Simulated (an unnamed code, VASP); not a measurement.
**One calculation of BaO, two programs**

```
CELL_PARAMETERS angstrom
0.00000 2.77211 2.75825
2.77211 0.00000 2.75825
2.77211 2.77211 0.00000
ATOMIC_POSITIONS crystal
Ba 0.00000 0.00000 0.00000
O 0.50000 0.50000 0.50000
```

Change from the starting cell: z stretched by -0.5 %, x and y held, PAW files.

Alike in both runs: task single point; functional r2SCAN; k mesh 8 × 8 × 8; no spin polarisation.

|  | VASP | unnamed code |
| --- | --- | --- |
| version | VASP 6.6.1 | unnamed code |
| potentials or method | VASP PAW PBE potentials, release 64 (Ba_sv, O_h) | PAW with the unnamed code's default frozen-core files, scalar-relativistic |
| plane-wave cutoff (eV) | 1480 | 500 |
| occupations | gaussian, width 0.01 eV | fixed |
| valence electrons in the cell | 16 | 16 |

```tsv
	VASP	unnamed code	unnamed code less VASP
gap on the k mesh at the Fermi level (eV)	2.27	2.33	+0.059
pressure (GPa)	2.0	0.4	-1.66
traceless stress, the component that is largest in VASP (GPa)	0.37	0.29	-0.078
```

VASP's potentials were made for PBE, not for r2SCAN.

Spin-orbit coupling is off throughout.

Run times:

- unnamed code: 4.2 s of wall time on 1 thread of an Intel Xeon Platinum 8488C (Sapphire Rapids), started by `dft run input.yaml --threads 1 --pin off --max-ram 3072MiB --backend cpu --events-out ev --progress --plain --runs-dir out`.

Each run was timed once on a host shared with other jobs, which can slow it. A time includes anything else that the run computed. The unnamed code was a development build. These times show the scale of the cost.
